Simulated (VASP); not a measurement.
# Rb2PbS2 (P4/nmm) in VASP: single point with PBE

Aim: the single point of Rb2PbS2 with PBE.

Program: VASP 6.6.1. These are calculated values, not measurements. Logs are shortened: lines on timing, memory, paths and dates and some standing lists are left out, and cuts for length are marked.

### 1 The cell of the first run

Symmetry: P4/nmm, No. 129, tetragonal system. The conventional cell has a = 5.475 Å, b = 5.475 Å, c = 14.543 Å, α = 90.00°, β = 90.00°, γ = 90.00°. Within 4.2 Å of Rb (site symmetry -4m2) lie 4 S at 3.23 Å and 4 Rb at 3.87 Å. Rb (site symmetry 4mm) has 5 S at 2.92 to 3.80 Å and 1 Pb at 3.70 Å within 3.9 Å. Pb (site symmetry 4mm) has 4 S at 2.94 Å and 1 Rb at 3.70 Å within 3.9 Å. Within 3.9 Å of S (site symmetry -4m2) lie 4 Pb at 2.94 Å and 4 Rb at 3.80 Å and 4 S at 3.87 Å. S (site symmetry 4mm) has 5 Rb at 2.92 to 3.23 Å within 3.8 Å.

The cell was generated, and may not be a known phase.

### 2 Single point, PBE

INCAR

```
PREC = Accurate
ENCUT = 500
EDIFF = 1E-6
ISMEAR = 0
SIGMA = 0.15
LREAL = F
LASPH = T
NELM = 120
ALGO = Normal
ISIF = 2
LWAVE = F
LCHARG = F
GGA = PE
NBANDS = 55
GGA_COMPAT = F
```

KPOINTS

```
regular mesh
0
Gamma
  3 3 1
```

POSCAR

```
Rb2PbS2
1.0
    5.4747938088      0.0000000000      0.0000000000
    0.0000000000      5.4747938088      0.0000000000
    0.0000000000      0.0000000000     14.5428540795
Rb Pb S
4 2 4
Direct
    0.5000000000      0.5000000000      0.0000000000
    0.0000000000      0.0000000000      0.0000000000
    0.0000000000      0.5000000000      0.6816833030
    0.5000000000      0.0000000000      0.3183166970
    0.0000000000      0.5000000000      0.4271401388
    0.5000000000      0.0000000000      0.5728598612
    0.5000000000      0.5000000000      0.5000000000
    0.0000000000      0.0000000000      0.5000000000
    0.0000000000      0.5000000000      0.8825271347
    0.5000000000      0.0000000000      0.1174728653
```

Potentials or basis: VASP PAW PBE potentials, release 64 (Rb_sv, Pb_d, S).

Started as:

```console
$ cat potpaw_PBE.64/Rb_sv/POTCAR potpaw_PBE.64/Pb_d/POTCAR potpaw_PBE.64/S/POTCAR > POTCAR
$ mpirun -np 1 vasp_std > vasp.out
```

OUTCAR:

```text
PREC = Accurate
   ENCUT = 500
   EDIFF = 1E-6
   ISMEAR = 0
   LREAL = F
   LASPH = T
   NELM = 120
   ISIF = 2
   GGA = PE

 ion  position               nearest neighbor table
   1  0.500  0.500  0.000-   9 3.23  10 3.23  10 3.23   9 3.23   2 3.87   2 3.87   2 3.87   2 3.87
                             3 5.38   3 5.38   4 5.38   4 5.38
   2  0.000  0.000  0.000-   9 3.23  10 3.23   9 3.23  10 3.23   1 3.87   1 3.87   1 3.87   1 3.87
                             3 5.38   4 5.38   3 5.38   4 5.38
   3  0.000  0.500  0.682-   9 2.92   5 3.70   8 3.80   7 3.80   8 3.80   7 3.80   6 4.18   6 4.18
                             6 4.18   6 4.18   1 5.38   2 5.38   2 5.38   1 5.38
   4  0.500  0.000  0.318-  10 2.92   6 3.70   8 3.80   7 3.80   7 3.80   8 3.80   5 4.18   5 4.18
                             5 4.18   5 4.18   2 5.38   1 5.38   2 5.38   1 5.38
   5  0.000  0.500  0.427-   7 2.94   8 2.94   8 2.94   7 2.94   3 3.70   4 4.18   4 4.18   4 4.18
                             4 4.18
   6  0.500  0.000  0.573-   7 2.94   8 2.94   7 2.94   8 2.94   4 3.70   3 4.18   3 4.18   3 4.18
                             3 4.18
   7  0.500  0.500  0.500-   5 2.94   6 2.94   6 2.94   5 2.94   4 3.80   3 3.80   3 3.80   4 3.80

   8  0.000  0.000  0.500-   5 2.94   6 2.94   5 2.94   6 2.94   3 3.80   3 3.80   4 3.80   4 3.80

   9  0.000  0.500  0.883-   3 2.92   2 3.23   1 3.23   2 3.23   1 3.23
  10  0.500  0.000  0.117-   4 2.92   2 3.23   1 3.23   1 3.23   2 3.23

  LATTYP: Found a simple tetragonal cell.
 ALAT       =     5.4747938088
 C/A-ratio  =     2.6563290943

  Lattice vectors:

 A1 = (   5.4747938088,   0.0000000000,   0.0000000000)
 A2 = (   0.0000000000,   5.4747938088,   0.0000000000)
 A3 = (   0.0000000000,   0.0000000000,  14.5428540795)

Analysis of symmetry for initial positions (statically):
=====================================================================
 Subroutine PRICEL returns:
 Original cell was already a primitive cell.

 Routine SETGRP: Setting up the symmetry group for a
 simple tetragonal supercell.

 Subroutine GETGRP returns: Found 16 space group operations
 (whereof  8 operations were pure point group operations)
 out of a pool of 16 trial point group operations.

The static configuration has the point symmetry D_2d.
 The point group associated with its full space group is D_4h.

Analysis of symmetry for dynamics (positions and initial velocities):
=====================================================================
 Subroutine PRICEL returns:
 Original cell was already a primitive cell.

 Routine SETGRP: Setting up the symmetry group for a
 simple tetragonal supercell.

 Subroutine GETGRP returns: Found 16 space group operations
 (whereof  8 operations were pure point group operations)
 out of a pool of 16 trial point group operations.

The dynamic configuration has the point symmetry D_2d.
 The point group associated with its full space group is D_4h.

 Subroutine INISYM returns: Found 16 space group operations
 (whereof  8 operations are pure point group operations),
 and found     1 'primitive' translations

----------------------------------------------------------------------------------------

                                     Primitive cell

  volume of cell :     435.8983

  direct lattice vectors                    reciprocal lattice vectors
     5.474793809  0.000000000  0.000000000     0.182655281  0.000000000  0.000000000
     0.000000000  5.474793809  0.000000000     0.000000000  0.182655281  0.000000000
     0.000000000  0.000000000 14.542854079     0.000000000  0.000000000  0.068762293

  length of vectors
     5.474793809  5.474793809 14.542854079     0.182655281  0.182655281  0.068762293

  position of ions in fractional coordinates (direct lattice)
     0.500000000  0.500000000  0.000000000
     0.000000000  0.000000000  0.000000000
     0.000000000  0.500000000  0.681683303
     0.500000000  0.000000000  0.318316697
     0.000000000  0.500000000  0.427140139
     0.500000000  0.000000000  0.572859861
     0.500000000  0.500000000  0.500000000
     0.000000000  0.000000000  0.500000000
     0.000000000  0.500000000  0.882527135
     0.500000000  0.000000000  0.117472865

  ion indices of the primitive-cell ions
   primitive index   ion index
                 1           1
                 2           2
                 3           3
                 4           4
                 5           5
                 6           6
                 7           7
                 8           8
                 9           9
                10          10

----------------------------------------------------------------------------------------

 KPOINTS: regular mesh

Automatic generation of k-mesh.
 Grid dimensions read from file:
 generate k-points for:    3    3    1

 Generating k-lattice:

  Cartesian coordinates                     Fractional coordinates (reciprocal lattice)
     0.060885094  0.000000000  0.000000000     0.333333333  0.000000000  0.000000000
     0.000000000  0.060885094  0.000000000     0.000000000  0.333333333  0.000000000
     0.000000000  0.000000000  0.068762293     0.000000000  0.000000000  1.000000000

  Length of vectors
     0.060885094  0.060885094  0.068762293

  Shift w.r.t. Gamma in fractional coordinates (k-lattice)
     0.000000000  0.000000000  0.000000000

 Subroutine IBZKPT returns following result:
 ===========================================

 Found      3 irreducible k-points:

 Following reciprocal coordinates:
            Coordinates               Weight
  0.000000  0.000000  0.000000      1.000000
  0.333333  0.000000  0.000000      4.000000
  0.333333  0.333333  0.000000      4.000000
   k-points           NKPTS =      3   k-points in BZ     NKDIM =      3   number of bands    NBANDS=     55
   number of dos      NEDOS =    301   number of ions     NIONS =     10
   total plane-waves  NPLWV = 172800
   dimension x,y,z NGX =    40 NGY =   40 NGZ =  108
   dimension x,y,z NGXF=    80 NGYF=   80 NGZF=  216
   ions per type =               4   2   4
   NGX,Y,Z   is equivalent  to a cutoff of  12.15, 12.15, 12.35 a.u.
   NGXF,Y,Z  is equivalent  to a cutoff of  24.29, 24.29, 24.69 a.u.
 SYSTEM =  unknown system
   PREC   = accura    normal or accurate (medium, high low for compatibility)
   ISTART =      0    job   : 0-new  1-cont  2-samecut
   ICHARG =      2    charge: 1-file 2-atom 10-const
   ISPIN  =      1    spin polarized calculation?
   LNONCOLLINEAR =      F non collinear calculations
   LSORBIT =      F    spin-orbit coupling
   LASPH  =      T    aspherical Exc in radial PAW
   ENCUT  =  500.0 eV  36.75 Ry    6.06 a.u.   9.98  9.98 26.51*2*pi/ulx,y,z
   NELM   =    120;   NELMIN=  2; NELMDL= -5     # of ELM steps
   EDIFF  = 0.1E-05   stopping-criterion for ELM
   LREAL  =      F    real-space projection
   EDIFFG = 0.1E-04   stopping-criterion for IOM
   NSW    =      0    number of steps for IOM
   IBRION =     -1    ionic relax: 0-MD 1-quasi-New 2-CG
   NFREE  =      0    steps in history (QN), initial steepest desc. (CG)
   ISIF   =      2    stress and relaxation
   ISYM   =      2    0-nonsym 1-usesym 2-fastsym
   POTIM  = 0.5000    time-step for ionic-motion
   TEBEG  =    0.0;   TEEND  =   0.0 temperature during run
   PSTRESS=    0.0 pullay stress
   NELECT =      88.0000    total number of electrons
   NUPDOWN=      -1.0000    fix difference up-down
   EMIN   =  10.00;   EMAX   =-10.00  energy-range for DOS
   EFERMI =   0.00;   METHOD = LEGACY
   ISMEAR =     0;   SIGMA  =   0.15  broadening in eV -4-tet -1-fermi 0-gaus
   EFERMI_NEDOS =   21; number of points for ismear=-14 and -15
   IALGO  =     38    algorithm
   IMIX   =      4    mixing-type and parameters
     AMIX     =   0.40;   BMIX     =  1.00
     AMIX_MAG =   1.60;   BMIX_MAG =  1.00
  volume/ion in A,a.u.               =      43.59       294.16
  Fermi-wavevector in a.u.,A,eV,Ry     =   0.960375  1.814845 12.548917  0.922319
  Thomas-Fermi vector in A             =   2.089653
   LORBIT       =      0    0 simple, 1 ext, 2 COOP (PROOUT), +10 PAW based schemes
   GGA     = PE    functional components
   LHFCALC =     F    Hartree Fock is set to
   AEXX    =    0.0000 exact exchange contribution
   IVDW    =     0    specifies the selected vdW correction
   LEPSILON=     F    determine dielectric tensor
   LRPA    =     F    only Hartree local field effects (RPA)
 non-spin polarized calculation
 Gauss-broadening in eV      SIGMA  =   0.15
  energy-cutoff  :      500.00
  volume of cell :      435.90
 maximum number of plane-waves:     11078
 NGX is ok and might be reduce to    40

 number of electron      87.9999977 magnetization

 Free energy of the ion-electron system (eV)
  ---------------------------------------------------
  ext. energy  EPLUGINS =         0.00000000
  ---------------------------------------------------
  free energy    TOTEN  =       -32.85190971 eV

  energy without entropy =      -32.74592179  energy(sigma->0) =      -32.79891575

 E-fermi :   0.8691     XC(G=0):  -6.8473

 val. band max:        0.8272227108   @ k =   0.0000   0.0000   0.0000
 cond. band min:       0.9324705807   @ k =   0.0000   0.0000   0.0000
 fundamental gap:      0.1052478698
 Fermi energy:         0.8691146262

 k-point     1 :       0.0000    0.0000    0.0000
  band No.  band energies     occupation
      1     -26.4545      2.00000
      2     -26.4543      2.00000
      3     -24.8156      2.00000
      4     -24.7339      2.00000
      5     -17.0174      2.00000
      6     -16.9712      2.00000
[... 47 lines left out ...]
     54       5.0519      0.00000
     55       5.0932      0.00000

 k-point     2 :       0.3333    0.0000    0.0000
  band No.  band energies     occupation
      1     -26.4541      2.00000
      2     -26.4540      2.00000
      3     -24.7948      2.00000
      4     -24.7539      2.00000
      5     -17.0013      2.00000
      6     -16.9809      2.00000
[... 47 lines left out ...]
     54       5.3405      0.00000
     55       5.8833      0.00000

 k-point     3 :       0.3333    0.3333    0.0000
  band No.  band energies     occupation
      1     -26.4537      2.00000
      2     -26.4537      2.00000
      3     -24.7840      2.00000
      4     -24.7635      2.00000
      5     -16.9926      2.00000
      6     -16.9852      2.00000
[... 47 lines left out ...]
     54       5.3228      0.00000
     55       5.3498      0.00000

------------------------ aborting loop because EDIFF is reached ----------------------------------------

  FORCE on cell =-STRESS in cart. coord.  units (eV):
  Direction    XX          YY          ZZ          XY          YZ          ZX
  --------------------------------------------------------------------------------------
  -------------------------------------------------------------------------------------
  Total       -0.0067688     -0.0067688      0.7444940      0.0000000      0.0000000      0.0000000
  in kB       -0.0248791     -0.0248791      2.7364444      0.0000000      0.0000000      0.0000000
  external PRESSURE =       0.8955620 kB  Pullay stress =       0.0000000 kB

 VOLUME and BASIS-vectors are now :
 -----------------------------------------------------------------------------
  energy-cutoff  :      500.00
  volume of cell :      435.90
      direct lattice vectors                 reciprocal lattice vectors
     5.474793809  0.000000000  0.000000000     0.182655281  0.000000000  0.000000000
     0.000000000  5.474793809  0.000000000     0.000000000  0.182655281  0.000000000
     0.000000000  0.000000000 14.542854079     0.000000000  0.000000000  0.068762293

 POSITION                                       TOTAL-FORCE (eV/Angst)
 -----------------------------------------------------------------------------------
      2.73740      2.73740      0.00000         0.000000     -0.000000      0.000000
      0.00000      0.00000      0.00000         0.000000      0.000000      0.000000
      0.00000      2.73740      9.91362         0.000000     -0.000000     -0.008854
      2.73740      0.00000      4.62923         0.000000      0.000000      0.008854
      0.00000      2.73740      6.21184        -0.000000      0.000000      0.075075
      2.73740      0.00000      8.33102         0.000000      0.000000     -0.075075
      2.73740      2.73740      7.27143         0.000000     -0.000000      0.000000
      0.00000      0.00000      7.27143         0.000000      0.000000      0.000000
      0.00000      2.73740     12.83446         0.000000      0.000000      0.002984
      2.73740      0.00000      1.70839         0.000000      0.000000     -0.002984
 -----------------------------------------------------------------------------------
    total drift:                               -0.000000      0.000000      0.000000

  FREE ENERGIE OF THE ION-ELECTRON SYSTEM (eV)
  ---------------------------------------------------
  free  energy   TOTEN  =       -32.8519097138 eV

  energy  without entropy=      -32.7459217858  energy(sigma->0) =      -32.79891575
```

Wall time 2.2 min (1 thread of Intel Xeon (Emerald Rapids), shared host); peak memory 0.45 GiB.

Results:

```yaml
Free_energy: -32.8519 eV
Pressure: 0.1 GPa
Largest_force: 0.075 eV/Å
Band_gap_on_the_k_mesh: zero (filled and empty bands touch)
```

Forces in eV/Å, atoms in the order of the input:
```
Rb   0.000  0.000  0.000
Rb   0.000  0.000  0.000
Rb   0.000  0.000 -0.009
Rb   0.000  0.000  0.009
Pb   0.000  0.000  0.075
Pb   0.000  0.000 -0.075
S    0.000  0.000  0.000
S    0.000  0.000  0.000
S    0.000  0.000  0.003
S    0.000  0.000 -0.003
```

Caveat: the k points lie up to 0.43 Å⁻¹ apart; spin-orbit coupling is left out, which moves the levels of the heavy elements.

The gap in the log of VASP goes by the Fermi energy; the results here count the filled bands.